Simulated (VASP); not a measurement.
Write the native input for VASP 6.6.1 that does the following.

```
Task                   : relaxation of cell and atoms
Functional             : PBEsol
Dispersion             : D4
Potentials or basis    : VASP PAW PBE potentials, release 64 (Si, O)
Cutoff                 : 600 eV
k mesh                 : 6 × 6 × 6
Occupations            : fermi-dirac, width 0.05 eV
Spin                   : no spin polarisation
Dipole correction      : no
Further INCAR settings : ALGO = Normal; EDIFF = 1e-07; IBRION = 2; EDIFFG = -0.01; NSW = 60; ISIF = 3
```

The structure of SiO2 lies in POSCAR:

```
SiO2
1.0
   -2.6233364600      4.7767535050      4.4416747250
    2.6233364600     -4.7767535050      4.4416747250
    2.6233364600      4.7767535050     -4.4416747250
Si O
4 8
Direct
    0.2603409800      0.8449448900      0.4153960900
    0.0704512000      0.1550551100      0.9153960900
    0.7396590200      0.1550551100      0.5846039100
    0.9295488000      0.8449448900      0.0846039100
    0.5000000000      0.0000000000      0.5000000000
    0.0000000000      0.0000000000      0.0000000000
    0.7931754100      0.0000000000      0.2931754100
    0.2068245900      0.5000000000      0.2068245900
    0.2068245900      0.0000000000      0.7068245900
    0.7931754100      0.5000000000      0.7931754100
    0.8693111300      0.1193111300      0.7500000000
    0.1306888700      0.8806888700      0.2500000000
```

These files were run (other wordings do the same):

INCAR

```
SYSTEM = SiO2
  PREC = Accurate
  ENCUT = 600
  EDIFF = 1E-7
  ISMEAR = -1
  SIGMA = 0.05
  LREAL = .FALSE.
  LASPH = .TRUE.
  NELM = 120
  ALGO = Normal
  ISIF = 3
  LWAVE = .FALSE.
  LCHARG = .FALSE.
  GGA = PS
  IVDW = 13
  IBRION = 2
  NSW = 60
  EDIFFG = -0.01
  GGA_COMPAT = .FALSE.
  NELMIN = 4
  KPAR = 4
```

KPOINTS

```
Automatic mesh
0
G
  6 6 6
  0 0 0
```

Potentials or basis: VASP PAW PBE potentials, release 64 (Si, O).

Launch:

```sh
$ cat potpaw_PBE.64/Si/POTCAR potpaw_PBE.64/O/POTCAR > POTCAR
$ mpirun -np 4 vasp_std > vasp.out
```

Results of the run:

* Relaxed volume: 17.95 Å³/atom
* Relaxed cell: a = 6.915 Å, b = 6.915 Å, c = 6.915 Å, α = 135.18°, β = 98.72°, γ = 98.00°
* Space group after relaxing (to 0.1 Å): Imma (No. 74)
* Energy gained by relaxing: 2.9 meV/atom
* Ionic steps: 59
* Pressure after relaxing: 0.0 GPa
* Largest force after relaxing: 0.009 eV/Å
* Band gap on the k mesh: 5.49 eV
* Dispersion energy per atom: -0.070 eV

Caveat: the PAW data sets were made with another functional, which shifts forces and pressure a little.

Run time: 71 min on 4 MPI ranks on Intel(R) Xeon(R) Platinum 8488C (Sapphire Rapids), with other jobs on the host, peak memory 0.7 GiB a rank.
